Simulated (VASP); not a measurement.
# BN (P6_3mc) in VASP: further runs, part 2 of 2

VASP 6.6.1. Earlier steps stand in the parts before.

## (4) Single point, LDA

Contents of INCAR:

```
SYSTEM = BN
  PREC = Accurate
  ENCUT = 600
  EDIFF = 1E-6
  ISMEAR = 0
  SIGMA = 0.01
  LREAL = .FALSE.
  LASPH = .TRUE.
  NELM = 120
  ALGO = Normal
  ISIF = 2
  LWAVE = .FALSE.
  LCHARG = .FALSE.
  NBANDS = 16
  GGA_COMPAT = .FALSE.
```

Contents of KPOINTS:

```
regular mesh
0
G
  6 6 2
  0 0 0
```

Contents of POSCAR:

```
BN
1.0
    2.5439500013      0.0000000000      0.0000000000
   -1.2719750007      2.2031253271      0.0000000000
    0.0000000000      0.0000000000      4.2078153363
B N
2 2
Direct
    0.3333333333      0.6666666667      0.0002034648
    0.6666666667      0.3333333333      0.5002034648
    0.3333333333      0.6666666667      0.3747965352
    0.6666666667      0.3333333333      0.8747965352
```

Potentials or basis: VASP PAW LDA potentials, release 64 (B, N).

Launch:

```console
> cat potpaw_LDA.64/B/POTCAR potpaw_LDA.64/N/POTCAR > POTCAR
> mpirun -np 1 vasp_std > vasp.out
```

OUTCAR:

```text
SYSTEM = BN
   PREC = Accurate
   ENCUT = 600
   EDIFF = 1E-6
   ISMEAR = 0
   LREAL = .FALSE.
   LASPH = .TRUE.
   NELM = 120
   ISIF = 2

 ion  position               nearest neighbor table
   1  0.333  0.667  0.000-   4 1.56   4 1.56   4 1.56   3 1.58
   2  0.667  0.333  0.500-   3 1.56   3 1.56   3 1.56   4 1.58
   3  0.333  0.667  0.375-   2 1.56   2 1.56   2 1.56   1 1.58
   4  0.667  0.333  0.875-   1 1.56   1 1.56   1 1.56   2 1.58

  LATTYP: Found a hexagonal cell.
 ALAT       =     2.5439500013
 C/A-ratio  =     1.6540479703

[... 452 lines left out ...]
  --------------------------------------------------------------------------------------
  -------------------------------------------------------------------------------------
  Total       -1.2851881     -1.2851881     -1.1867893      0.0000000      0.0000000     -0.0000000
  in kB      -87.3117755    -87.3117755    -80.6268621      0.0000000      0.0000000     -0.0000000
  external PRESSURE =     -85.0834710 kB  Pullay stress =       0.0000000 kB

 VOLUME and BASIS-vectors are now :
 -----------------------------------------------------------------------------
  energy-cutoff  :      600.00
  volume of cell :       23.58
      direct lattice vectors                 reciprocal lattice vectors
     2.543950001  0.000000000  0.000000000     0.393089487  0.226950321  0.000000000
    -1.271975001  2.203125327  0.000000000     0.000000000  0.453900642  0.000000000
     0.000000000  0.000000000  4.207815336     0.000000000  0.000000000  0.237653015

 POSITION                                       TOTAL-FORCE (eV/Angst)
 -----------------------------------------------------------------------------------
     -0.00000      1.46875      0.00086         0.000000     -0.000000     -0.048961
      1.27198      0.73438      2.10476        -0.000000      0.000000     -0.048961
     -0.00000      1.46875      1.57707        -0.000000      0.000000      0.048961
      1.27198      0.73438      3.68098         0.000000      0.000000      0.048961
 -----------------------------------------------------------------------------------
    total drift:                                0.000000      0.000000     -0.000532

  FREE ENERGIE OF THE ION-ELECTRON SYSTEM (eV)
  ---------------------------------------------------
  free  energy   TOTEN  =       -38.7443663351 eV

  energy  without entropy=      -38.7443663351  energy(sigma->0) =      -38.74436634
```

OSZICAR:

```text
N       E                     dE             d eps       ncg     rms          rms(c)
DAV:   1     0.383070523398E+02    0.38307E+02   -0.91662E+03   448   0.109E+03
DAV:   2    -0.385972200211E+02   -0.76904E+02   -0.71190E+02   656   0.225E+02
DAV:   3    -0.410232960863E+02   -0.24261E+01   -0.24194E+01   512   0.364E+01
DAV:   4    -0.410286510005E+02   -0.53549E-02   -0.53546E-02   528   0.209E+00
DAV:   5    -0.410286653597E+02   -0.14359E-04   -0.14359E-04   504   0.969E-02    0.921E+00
DAV:   6    -0.390175926777E+02    0.20111E+01   -0.25012E+00   552   0.140E+01    0.419E+00
DAV:   7    -0.388091266476E+02    0.20847E+00   -0.27730E-01   576   0.412E+00    0.255E+00
DAV:   8    -0.387461222198E+02    0.63004E-01   -0.81334E-02   552   0.207E+00    0.268E-01
DAV:   9    -0.387444100278E+02    0.17122E-02   -0.28429E-03   496   0.529E-01    0.141E-01
DAV:  10    -0.387443673070E+02    0.42721E-04   -0.17165E-04   560   0.114E-01    0.170E-02
DAV:  11    -0.387443665783E+02    0.72867E-06   -0.14905E-05   536   0.332E-02    0.114E-02
DAV:  12    -0.387443663351E+02    0.24324E-06   -0.15031E-06   312   0.110E-02
   1 F= -.38744366E+02 E0= -.38744366E+02  d E =-.167209E-50
```

stdout:

```text
POSCAR found type information on POSCAR B N
 POSCAR found :  2 types and       4 ions
 scaLAPACK will be used
 LDA part: xc-table for (Slater(with rela. corr.)+CA(PZ))
 , standard interpolation
 POSCAR, INCAR and KPOINTS ok, starting setup
 FFT: planning ... GRIDC
 FFT: planning ... GRID_SOFT
 FFT: planning ... GRID
 WAVECAR not read
 entering main loop
```

Wall time 5.7 s (1 thread of Intel Xeon 8481C, shared host); peak memory 0.12 GiB.

Results:

```yaml
Free_energy: -38.7444 eV
Pressure: -8.5 GPa
Largest_force: 0.049 eV/Å
Band_gap_on_the_k_mesh: 4.95 eV (least direct gap 8.20 eV)
```

Forces in eV/Å, atoms in the order of the input:
```
B    0.000  0.000 -0.049
B    0.000  0.000 -0.049
N    0.000  0.000  0.049
N    0.000  0.000  0.049
```

Stress tensor (GPa, compression positive):
```
-8.73  0.00  0.00
 0.00 -8.73  0.00
 0.00  0.00 -8.06
```

Caveat: the k points lie up to 0.75 Å⁻¹ apart; the structure was generated, so it needn't be the stable form of BN. A k mesh can miss the band edges.

## (5) The runs side by side

| level | potentials or basis | k mesh | cutoff (eV) | gap on the mesh (eV) | pressure (GPa) | largest force (eV/Å) |
| --- | --- | --- | --- | --- | --- | --- |
| r2SCAN | VASP PAW PBE potentials, release 64 (B, N) | 6 × 6 × 4 | 660 | 5.72 | 1.2 | - |
| r2SCAN | VASP PAW PBE potentials, release 64 (B, N) | 6 × 6 × 2 | 660 | 5.72 | 1.3 | 0.04 |
| LDA | VASP PAW LDA potentials, release 64 (B, N) | 6 × 6 × 2 | 600 | 4.95 | -8.5 | 0.05 |

Alike in all rows: task single point; no spin polarisation; cell as given; smearing gaussian 0.01 eV.

Caveats: all runs use coarse meshes; the structure was generated, so it needn't be the stable form of BN; the PAW data sets were made with another functional, which shifts forces and pressure a little (at least some runs).

Total energies depend on the potentials used, so only differences within one code and one set of settings carry meaning.
